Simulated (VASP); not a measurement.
InSb, 2 atoms in the cell. The structure is tetragonal, space group P4/mmm (No. 123). The conventional cell has a = 3.237 Å, b = 3.237 Å, c = 3.808 Å, α = 90.00°, β = 90.00°, γ = 90.00°. In (site symmetry 4/mmm) has 8 Sb at 2.98 Å and 6 In at 3.24 to 3.81 Å within 3.9 Å. Within 3.9 Å of Sb (site symmetry 4/mmm) lie 8 In at 2.98 Å and 6 Sb at 3.24 to 3.81 Å.  This cell differs from its parent crystal: strain -0.1500 x Voigt [1, 1, 0, 0, 0, 0].

- Program: VASP 6.6.1
- Task: single point
- Functional: PBEsol
- Potentials or basis: VASP PAW PBE potentials, release 64 (In_d, Sb)
- Cutoff: 520 eV
- k mesh: 12 × 12 × 12
- Occupations: gaussian, width 0.15 eV
- Spin: no spin polarisation
- Dipole correction: no
- Further INCAR settings: ALGO = Normal; EDIFF = 1e-06; NBANDS = 16

Potentials or basis: VASP PAW PBE potentials, release 64 (In_d, Sb).

The run is started by

```sh
$ cat potpaw_PBE.64/In_d/POTCAR potpaw_PBE.64/Sb/POTCAR > POTCAR
$ mpirun -np 1 vasp_std > vasp.out
```

Hardware: 1 thread of Intel(R) Xeon(R) 6975P-C (Granite Rapids) (shared host).

Task: Estimate the wall time of this run.

Result: It took 25 s on 1 thread of Intel(R) Xeon(R) 6975P-C (Granite Rapids), with other jobs on the host, peak memory 0.25 GiB. Counts: scf iterations 10, k points 196.
